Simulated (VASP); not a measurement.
# PrHRh3 in VASP: further runs

Runs on PrHRh3. Level: PBE. Tasks: single point.

Program: VASP 6.6.1. These are calculated values, not measurements. Logs are shortened: lines on timing, memory, paths and dates and some standing lists are left out, and cuts for length are marked.

## (1) The cell of the first run

The typed cell holds 5 atoms: a = 4.093 Å, b = 4.093 Å, c = 4.093 Å, α = 90.00°, β = 90.00°, γ = 90.00°.

## (2) Single point, PBE (13.72 Å³/atom)

INCAR reads:

```
SYSTEM = PrHRh3
PREC = Accurate
ENCUT = 500
EDIFF = 1E-6
ISMEAR = 0
SIGMA = 0.1
LREAL = .FALSE.
LASPH = .TRUE.
NELM = 200
ALGO = Normal
ISIF = 2
LWAVE = .FALSE.
LCHARG = .FALSE.
GGA = PE
NBANDS = 36
GGA_COMPAT = .FALSE.
LMAXMIX = 6
```

KPOINTS reads:

```
Automatic mesh
0
G
  6 6 6
  0 0 0
```

POSCAR reads:

```
PrHRh3
1.0
    2.8944322374      1.6711012314      2.3634909096
   -2.8944322374      1.6711012314      2.3634909096
    0.0000000000     -3.3422024628      2.3634909096
Pr H Rh
1 1 3
Direct
    1.0107777174      1.0107777174      1.0107777174
    0.5110120009      0.5110120009      0.5110120009
    0.5106327075      0.0106106866      0.5106327075
    0.5106327075      0.5106327075      0.0106106866
    0.0106106866      0.5106327075      0.5106327075
```

Potentials or basis: VASP PAW PBE potentials, release 64 (Pr_3, H, Rh_pv), 4f in core.

On the command line:

```console
> cat potpaw_PBE.64/Pr_3/POTCAR potpaw_PBE.64/H/POTCAR potpaw_PBE.64/Rh_pv/POTCAR > POTCAR
> mpirun -np 1 vasp_std > vasp.out
```

OUTCAR:

```text
SYSTEM = PrHRh3
   PREC = Accurate
   ENCUT = 500
   EDIFF = 1E-6
   ISMEAR = 0
   LREAL = .FALSE.
   LASPH = .TRUE.
   NELM = 200
   ISIF = 2
   GGA = PE

 ion  position               nearest neighbor table
   1  0.011  0.011  0.011-   4 2.89   3 2.89   5 2.89   5 2.89   3 2.89   3 2.89   5 2.89   4 2.89
                             4 2.89   4 2.90   3 2.90   5 2.90
   2  0.511  0.511  0.511-   4 2.05   3 2.05   5 2.05   4 2.05   3 2.05   5 2.05
   3  0.511  0.011  0.511-   2 2.05   2 2.05   1 2.89   4 2.89   5 2.89   1 2.89   1 2.89   4 2.89
                             5 2.89   5 2.89   5 2.89   4 2.89   4 2.89   1 2.90
   4  0.511  0.511  0.011-   2 2.05   2 2.05   1 2.89   3 2.89   5 2.89   1 2.89   1 2.89   3 2.89
                             5 2.89   3 2.89   5 2.89   3 2.89   5 2.89   1 2.90
   5  0.011  0.511  0.511-   2 2.05   2 2.05   1 2.89   4 2.89   3 2.89   1 2.89   1 2.89   4 2.89
                             3 2.89   3 2.89   3 2.89   4 2.89   4 2.89   1 2.90

  LATTYP: Found a trigonal (rhomboedric) cell.
 ALAT       =     4.0934589997
 COS(alpha) =     0.0000555387

  Lattice vectors:

 A1 = (   2.8944322374,   1.6711012314,   2.3634909096)
 A2 = (  -2.8944322374,   1.6711012314,   2.3634909096)
 A3 = (   0.0000000000,  -3.3422024628,   2.3634909096)

Analysis of symmetry for initial positions (statically):
=====================================================================
 Subroutine PRICEL returns:
 Original cell was already a primitive cell.

 Routine SETGRP: Setting up the symmetry group for a
 trigonal (rhombohedral) supercell.

 Subroutine GETGRP returns: Found  6 space group operations
 (whereof  6 operations were pure point group operations)
 out of a pool of 12 trial point group operations.

The static configuration has the point symmetry C_3v.

Analysis of symmetry for dynamics (positions and initial velocities):
=====================================================================
 Subroutine PRICEL returns:
 Original cell was already a primitive cell.

 Routine SETGRP: Setting up the symmetry group for a
 trigonal (rhombohedral) supercell.

 Subroutine GETGRP returns: Found  6 space group operations
 (whereof  6 operations were pure point group operations)
 out of a pool of 12 trial point group operations.

The dynamic configuration has the point symmetry C_3v.

 Subroutine INISYM returns: Found  6 space group operations
 (whereof  6 operations are pure point group operations),
 and found     1 'primitive' translations

----------------------------------------------------------------------------------------

                                     Primitive cell

  volume of cell :      68.5917

  direct lattice vectors                    reciprocal lattice vectors
     2.894432237  1.671101231  2.363490910     0.172745450  0.099734632  0.141034320
    -2.894432237  1.671101231  2.363490910    -0.172745450  0.099734632  0.141034320
     0.000000000 -3.342202463  2.363490910     0.000000000 -0.199469264  0.141034320

  length of vectors
     4.093459000  4.093459000  4.093459000     0.244292175  0.244292175  0.244292175

  position of ions in fractional coordinates (direct lattice)
     0.010777717  0.010777717  0.010777717
     0.511012001  0.511012001  0.511012001
     0.510632708  0.010610687  0.510632708
     0.510632708  0.510632708  0.010610687
     0.010610687  0.510632708  0.510632708

  ion indices of the primitive-cell ions
   primitive index   ion index
                 1           1
                 2           2
                 3           3
                 4           4
                 5           5

----------------------------------------------------------------------------------------

 KPOINTS: Automatic mesh

Automatic generation of k-mesh.
 Grid dimensions read from file:
 generate k-points for:    6    6    6

 Generating k-lattice:

  Cartesian coordinates                     Fractional coordinates (reciprocal lattice)
     0.028790908  0.016622439  0.023505720     0.166666667 -0.000000000  0.000000000
    -0.028790908  0.016622439  0.023505720    -0.000000000  0.166666667  0.000000000
     0.000000000 -0.033244877  0.023505720     0.000000000  0.000000000  0.166666667

  Length of vectors
     0.040715363  0.040715363  0.040715363

  Shift w.r.t. Gamma in fractional coordinates (k-lattice)
     0.000000000  0.000000000  0.000000000

 Subroutine IBZKPT returns following result:
 ===========================================

 Found     32 irreducible k-points:

 Following reciprocal coordinates:
            Coordinates               Weight
  0.000000  0.000000  0.000000      1.000000
  0.166667  0.000000  0.000000      6.000000
  0.333333  0.000000 -0.000000      6.000000
  0.500000 -0.000000  0.000000      3.000000
  0.166667  0.166667  0.000000      6.000000
  0.333333  0.166667  0.000000     12.000000
[... 16 lines left out ...]
  0.500000  0.500000  0.166667      6.000000
 -0.333333  0.500000  0.166667     12.000000
 [... further k-points ...]
   k-points           NKPTS =     32   k-points in BZ     NKDIM =     32   number of bands    NBANDS=     36
   number of dos      NEDOS =    301   number of ions     NIONS =      5
   total plane-waves  NPLWV =  27000
   dimension x,y,z NGX =    30 NGY =   30 NGZ =   30
   dimension x,y,z NGXF=    60 NGYF=   60 NGZF=   60
   ions per type =               1   1   3
   NGX,Y,Z   is equivalent  to a cutoff of  12.18, 12.18, 12.18 a.u.
   NGXF,Y,Z  is equivalent  to a cutoff of  24.37, 24.37, 24.37 a.u.
 SYSTEM =  PrHRh3
   PREC   = accura    normal or accurate (medium, high low for compatibility)
   ISTART =      0    job   : 0-new  1-cont  2-samecut
   ICHARG =      2    charge: 1-file 2-atom 10-const
   ISPIN  =      1    spin polarized calculation?
   LNONCOLLINEAR =      F non collinear calculations
   LSORBIT =      F    spin-orbit coupling
   LASPH  =      T    aspherical Exc in radial PAW
   ENCUT  =  500.0 eV  36.75 Ry    6.06 a.u.   7.46  7.46  7.46*2*pi/ulx,y,z
   NELM   =    200;   NELMIN=  2; NELMDL= -5     # of ELM steps
   EDIFF  = 0.1E-05   stopping-criterion for ELM
   LREAL  =      F    real-space projection
   EDIFFG = 0.1E-04   stopping-criterion for IOM
   NSW    =      0    number of steps for IOM
   IBRION =     -1    ionic relax: 0-MD 1-quasi-New 2-CG
   NFREE  =      0    steps in history (QN), initial steepest desc. (CG)
   ISIF   =      2    stress and relaxation
   ISYM   =      2    0-nonsym 1-usesym 2-fastsym
   POTIM  = 0.5000    time-step for ionic-motion
   TEBEG  =    0.0;   TEEND  =   0.0 temperature during run
   PSTRESS=    0.0 pullay stress
   NELECT =      57.0000    total number of electrons
   NUPDOWN=      -1.0000    fix difference up-down
   EMIN   =  10.00;   EMAX   =-10.00  energy-range for DOS
   EFERMI =   0.00;   METHOD = LEGACY
   ISMEAR =     0;   SIGMA  =   0.10  broadening in eV -4-tet -1-fermi 0-gaus
   EFERMI_NEDOS =   21; number of points for ismear=-14 and -15
   IALGO  =     38    algorithm
   IMIX   =      4    mixing-type and parameters
     AMIX     =   0.40;   BMIX     =  1.00
     AMIX_MAG =   1.60;   BMIX_MAG =  1.00
  volume/ion in A,a.u.               =      13.72        92.58
  Fermi-wavevector in a.u.,A,eV,Ry     =   1.539132  2.908539 32.231233  2.368929
  Thomas-Fermi vector in A             =   2.645403
   LORBIT       =      0    0 simple, 1 ext, 2 COOP (PROOUT), +10 PAW based schemes
   GGA     = PE    functional components
   LHFCALC =     F    Hartree Fock is set to
   AEXX    =    0.0000 exact exchange contribution
   IVDW    =     0    specifies the selected vdW correction
   LEPSILON=     F    determine dielectric tensor
   LRPA    =     F    only Hartree local field effects (RPA)
 non-spin polarized calculation
 Gauss-broadening in eV      SIGMA  =   0.10
  energy-cutoff  :      500.00
  volume of cell :       68.59
 maximum number of plane-waves:      1775
 NGX is ok and might be reduce to    30

 number of electron      56.9999972 magnetization

 Free energy of the ion-electron system (eV)
  ---------------------------------------------------
  ext. energy  EPLUGINS =         0.00000000
  ---------------------------------------------------
  free energy    TOTEN  =       -31.37463123 eV

  energy without entropy =      -31.33940019  energy(sigma->0) =      -31.35701571

 E-fermi :   8.8642     XC(G=0): -12.9162

 val. band max:        8.8584174909   @ k =  -0.3333   0.1667   0.0000
 cond. band min:       8.8660306346   @ k =   0.3333   0.0000  -0.0000
 fundamental gap:      0.0076131437
 Fermi energy:         8.8641773205

 k-point     1 :       0.0000    0.0000    0.0000
  band No.  band energies     occupation
      1     -37.1731      2.00000
      2     -37.1730      2.00000
      3     -37.1730      2.00000
      4     -36.9595      2.00000
      5     -36.9595      2.00000
      6     -36.9595      2.00000
[... 28 lines left out ...]
     35      15.9620      0.00000
     36      16.1138      0.00000

 k-point     2 :       0.1667    0.0000    0.0000
  band No.  band energies     occupation
      1     -37.1651      2.00000
      2     -37.1650      2.00000
      3     -37.1597      2.00000
      4     -36.9623      2.00000
      5     -36.9623      2.00000
      6     -36.9602      2.00000
[... 28 lines left out ...]
     35      15.9831      0.00000
     36      15.9948      0.00000

 k-point     3 :       0.3333    0.0000   -0.0000
  band No.  band energies     occupation
      1     -37.1471      2.00000
      2     -37.1470      2.00000
      3     -37.1245      2.00000
      4     -36.9739      2.00000
      5     -36.9718      2.00000
      6     -36.9717      2.00000
[... 28 lines left out ...]
     35      15.7929      0.00000
     36      16.0687      0.00000
[... 742 lines left out ...]
 k-point    23 :       0.5000    0.5000    0.1667
  band No.  band energies     occupation
      1     -37.2384      2.00000
      2     -37.0887      2.00000
      3     -37.0542      2.00000
      4     -37.0329      2.00000
      5     -37.0329      2.00000
      6     -36.9892      2.00000
[... 28 lines left out ...]
     35      12.6355      0.00000
     36      14.2772      0.00000

 k-point    24 :      -0.3333    0.5000    0.1667
  band No.  band energies     occupation
      1     -37.2269      2.00000
      2     -37.0750      2.00000
      3     -37.0673      2.00000
      4     -37.0333      2.00000
      5     -37.0329      2.00000
      6     -36.9906      2.00000
[... 28 lines left out ...]
     35      12.8952      0.00000
     36      14.7290      0.00000

 [... further k-points ...]
[... 5 lines left out ...]
  --------------------------------------------------------------------------------------
  -------------------------------------------------------------------------------------
  Total        3.9299862      3.9299862      3.9237733      0.0000000      0.0000000      0.0000000
  in kB       91.7973772     91.7973772     91.6522567      0.0000000      0.0000000      0.0000000
  external PRESSURE =      91.7490037 kB  Pullay stress =       0.0000000 kB

 VOLUME and BASIS-vectors are now :
 -----------------------------------------------------------------------------
  energy-cutoff  :      500.00
  volume of cell :       68.59
      direct lattice vectors                 reciprocal lattice vectors
     2.894432237  1.671101231  2.363490910     0.172745450  0.099734632  0.141034320
    -2.894432237  1.671101231  2.363490910    -0.172745450  0.099734632  0.141034320
     0.000000000 -3.342202463  2.363490910     0.000000000 -0.199469264  0.141034320

 POSITION                                       TOTAL-FORCE (eV/Angst)
 -----------------------------------------------------------------------------------
      0.00000      0.00000      0.07642         0.000000      0.000000     -0.010009
      0.00000      0.00000      3.62332         0.000000     -0.000000     -0.000330
      1.44728     -0.83559      2.43883         0.000735     -0.000424      0.003447
      0.00000      1.67117      2.43883         0.000000      0.000848      0.003447
     -1.44728     -0.83559      2.43883        -0.000735     -0.000424      0.003447
 -----------------------------------------------------------------------------------
    total drift:                                0.000000      0.000014      0.001459

  FREE ENERGIE OF THE ION-ELECTRON SYSTEM (eV)
  ---------------------------------------------------
  free  energy   TOTEN  =       -31.3746312292 eV

  energy  without entropy=      -31.3394001928  energy(sigma->0) =      -31.35701571
```

It took 53 s on 1 thread of Intel Xeon Platinum 8488C (Sapphire Rapids), shared host; peak memory 0.21 GiB.

Results:

- Free energy: -31.3746 eV
- Pressure: 9.2 GPa
- Largest force: 0.010 eV/Å
- Band gap on the k mesh: zero (an odd number of electrons rules out a gap without spin polarisation)

Forces on the atoms (eV/Å):
```
Pr   0.000  0.000 -0.010
H    0.000  0.000  0.000
Rh   0.001  0.000  0.003
Rh   0.000  0.001  0.003
Rh  -0.001  0.000  0.003
```

Levels at points of the mesh, in eV from the Fermi level:
```csv
k point,band 24,band 25,band 26,band 27,band 28,band 29,band 30,band 31,band 32,band 33
"(0.00, 0.00, 0.00)",-0.53,-0.53,0.39,0.70,0.70,0.70,3.73,3.73,3.73,4.37
"(0.50, 0.00, 0.00)",-1.67,-1.06,-0.98,-0.98,-0.82,-0.32,0.70,2.41,2.41,3.46
"(0.50, 0.50, 0.00)",-1.76,-1.48,-1.39,-1.39,-0.93,-0.83,-0.62,2.96,2.96,3.41
"(0.50, 0.50, 0.50)",-2.10,-1.43,-1.43,0.40,0.40,0.40,3.21,3.21,3.21,3.31
```

Caveat: the cell stands under pressure; spin-orbit coupling is left out, which moves the levels of the heavy elements; the 4f electrons are frozen in the core, so they carry no moment and show no levels. Spin polarisation is off, so any magnetic state and its effect on volume and gap are missing.

## (3) Single point, PBE

This run uses another cell than the first one, of 14.50 Å³/atom.

INCAR reads:

```
SYSTEM = PrHRh3
ALGO = Normal ; EDIFF = 1E-6
ENCUT = 600 ; GGA = PE
GGA_COMPAT = .FALSE. ; ISIF = 2
ISMEAR = 0 ; LASPH = .TRUE.
LCHARG = .TRUE. ; LELF = .TRUE.
LMAXMIX = 6 ; LREAL = .FALSE.
LVHAR = .TRUE. ; LWAVE = .FALSE.
NBANDS = 38 ; NELM = 200
PREC = Accurate ; SIGMA = 0.2
```

KPOINTS reads:

```
k-points
0
G
  4 4 4
  0 0 0
```

POSCAR reads:

```
PrHRh3
1.0
    4.1700183683      0.0000000000      0.0000000000
    0.0000000000      4.1700183683      0.0000000000
    0.0000000000      0.0000000000      4.1700183683
Pr H Rh
1 1 3
Direct
    0.0000000000      0.0000000000      0.0000000000
    0.5000000000      0.5000000000      0.5000000000
    0.0000000000      0.5000000000      0.5000000000
    0.5000000000      0.5000000000      0.0000000000
    0.5000000000      0.0000000000      0.5000000000
```

Potentials or basis: VASP PAW PBE potentials, release 64 (Pr, H, Rh_pv).

On the command line:

```console
> cat potpaw_PBE.64/Pr/POTCAR potpaw_PBE.64/H/POTCAR potpaw_PBE.64/Rh_pv/POTCAR > POTCAR
> mpirun -np 1 vasp_std > vasp.out
```

Wall time 62 s (1 thread of Intel Xeon 8481C, shared host); peak memory 0.23 GiB.

It converged, with:

```
Free energy            : -32.7907 eV
Pressure               : -8.8 GPa
Band gap on the k mesh : zero (an odd number of electrons rules out a gap without spin polarisation)
```

Levels at points of the mesh, in eV from the Fermi level:
| k point | band 27 | band 28 | band 29 | band 30 | band 31 | band 32 |
| --- | --- | --- | --- | --- | --- | --- |
| (0.00, 0.00, 0.00) | 0.04 | 0.04 | 0.09 | 0.09 | 0.09 | 0.12 |
| (0.50, 0.00, 0.00) | -1.33 | -1.14 | -0.50 | 0.27 | 0.29 | 0.29 |
| (0.50, 0.50, 0.00) | -1.49 | -1.47 | -0.90 | -0.55 | 0.21 | 0.21 |
| (0.50, 0.50, 0.50) | 0.08 | 0.08 | 0.08 | 0.12 | 0.13 | 0.13 |

Caveat: the k points lie up to 0.38 Å⁻¹ apart, too coarse for converged energies and pressures of a metal; spin-orbit coupling is left out, which moves the levels of the heavy elements; semilocal functionals describe open f shells poorly, which spoils levels, moments and volumes.

[end of part 1 of 2]

The gap in the log of VASP goes by the Fermi energy; the results here count the filled bands.